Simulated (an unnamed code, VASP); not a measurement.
**Fe in VASP and in the unnamed code**

```xyz
2
Lattice="1.7001 -1.7262 0.0000 1.7001 1.7262 0.0000 0.0000 0.0000 3.7097" Properties=species:S:1:pos:R:3 pbc="T T T"
Fe    1.7001    0.0000    1.8549
Fe    0.0000    0.0000    0.0000
```

Alike in both runs: task single point; functional LDA; k mesh 13 × 13 × 9; occupations fermi-dirac, width 0.08 eV; collinear spin.

```csv
,VASP,unnamed code
version,VASP 6.6.1,unnamed code
potentials or method,"VASP PAW LDA potentials, release 64 (Fe)","PAW with the unnamed code's default frozen-core files, scalar-relativistic"
plane-wave cutoff (eV),600,420
valence electrons in the cell,16,32
```

```tsv
	VASP	unnamed code	unnamed code less VASP
pressure (GPa)	-23.6	-22.3	+1.34
traceless stress, the component that is largest in VASP (GPa)	-4.91	-4.09	+0.828
net moment per atom (μB)	0.00	0.00	0.000
size of the moment on the site where the two differ most (μB)	1.32	1.39	+0.066
```

LDA's correlation is that of Perdew and Zunger in VASP and of Perdew and Wang (1992) in the unnamed code. Site moments also hang on the region over which each program counts them. VASP's potentials hold 16 valence electrons a cell and the unnamed code's 32, so a difference there can come from the potentials and not from the codes.

How long it took:

- unnamed code: 27 s of wall time on 1 thread of an Arm Neoverse V1, started by `dft run input.yaml --threads 1 --pin off --max-ram 3072MiB --backend cpu --events-out ev --progress --plain --runs-dir out`.

Each time is that of a single run on a host shared with other jobs, which can slow it. A run may also have computed things that aren't shown. The unnamed code was a development build.
